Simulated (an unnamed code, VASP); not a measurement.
## Ta2N in VASP and in the unnamed code

```
Ta N
1.0
     5.33787    0.00000    0.00000
    -2.66893    4.62273    0.00000
     0.00000    0.00000    4.68611
Ta N
6 3
Direct
  0.64302 0.64302 0.75260
  0.00000 0.35698 0.75260
  0.35698 0.00000 0.75260
  0.35698 0.35698 0.24740
  0.00000 0.64302 0.24740
  0.64302 0.00000 0.24740
  0.66667 0.33333 0.50000
  0.33333 0.66667 0.50000
  0.00000 0.00000 0.00000
```

Alike in both runs: task single point; functional LDA; k mesh 9 × 9 × 8; occupations gaussian, width 0.15 eV; no spin polarisation.

```csv
,VASP,unnamed code
version,VASP 6.6.1,unnamed code
potentials or method,"VASP PAW LDA potentials, release 64 (Ta_pv, N), cutoff 520 eV","scalar-relativistic, plane waves, PAW"
valence electrons in the cell,81,93
```

```tsv
	VASP	unnamed code	unnamed code less VASP
gap on the k mesh at the Fermi level (eV)	none	none	-
pressure (GPa)	6.7	5.1	-1.62
traceless stress, the component that is largest in VASP (GPa)	12.38	12.39	+0.015
rms of the force components (eV/Å)	1.539	1.524	-0.0152
```

LDA's correlation is that of Perdew and Zunger in VASP and of Perdew and Wang (1992) in the unnamed code. Atom by atom the forces differ by 0.018 eV/Å (rms over components). A gap of «none» marks a metal or a gap that the smearing closes. VASP's potentials hold 81 valence electrons a cell and the unnamed code's 93, so a difference there can come from the potentials and not from the codes.

Neither program's run includes spin-orbit coupling.

How long it took:

|  | VASP | unnamed code |
| --- | --- | --- |
| wall time | not given | 7.8 s |
| run on | 1 core | 4 threads |
| processor | AMD EPYC 9R45 (Zen 5) | AMD EPYC 7R43 (Zen 3) |
| launch command | `mpirun -np 1 vasp_std > vasp.out` | `dft run input.yaml --threads 4 --pin off --max-ram 8192MiB --backend cpu --events-out ev --progress --plain --runs-dir out` |

Each run was timed once on a host shared with other jobs, which can slow it. A run may also have computed things that aren't shown. The unnamed code was a development build. These times show the scale of the cost.
